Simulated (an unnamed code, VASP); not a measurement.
**One calculation of SiO2, two programs**

```xyz
6
Lattice="4.3148 0.0000 0.0000 0.0000 4.3148 0.0000 0.0000 0.0000 2.3891" Properties=species:S:1:pos:R:3 pbc="T T T"
Si    2.1574    2.1574    1.1945
Si    0.0000    0.0000    0.0000
O     2.9963    2.9963    0.0000
O     0.8389    3.4759    1.1945
O     1.3185    1.3185    0.0000
O     3.4759    0.8389    1.1945
```

Alike in both runs: task single point; functional LDA; k mesh 6 × 6 × 10; occupations gaussian, width 0.05 eV; no spin polarisation.

|  | VASP | unnamed code |
| --- | --- | --- |
| version | VASP 6.6.1 | unnamed code |
| potentials or method | VASP PAW LDA potentials, release 64 (Si, O), cutoff 520 eV | scalar-relativistic, plane waves, PAW |
| valence electrons in the cell | 32 | 32 |

|  | VASP | unnamed code | unnamed code less VASP |
| --- | --- | --- | --- |
| gap on the k mesh at the Fermi level (eV) | 6.40 | 6.42 | +0.022 |
| least direct gap on the mesh (eV) | 6.40 | 6.42 | +0.022 |
| pressure (GPa) | 25.3 | 24.0 | -1.35 |
| traceless stress, the component that is largest in VASP (GPa) | 63.04 | 61.81 | -1.236 |
| rms of the force components (eV/Å) | 0.192 | 0.241 | +0.0490 |

LDA's correlation is that of Perdew and Zunger in VASP and of Perdew and Wang (1992) in the unnamed code. Atom by atom the forces differ by 0.049 eV/Å (rms over components).

How long it took:

|  | VASP | unnamed code |
| --- | --- | --- |
| wall time | not given | 5.1 s |
| run on | 1 core | 2 threads |
| processor | AMD EPYC 7R13 | Arm Neoverse N1 |
| launch command | `mpirun -np 1 vasp_std > vasp.out` | `dft run input.yaml --threads 2 --pin off --max-ram 4096MiB --backend cpu --events-out ev --progress --plain --runs-dir out` |

Each time is that of a single run on a host shared with other jobs, which can slow it. A run may also have computed things that aren't shown. The unnamed code was a development build.
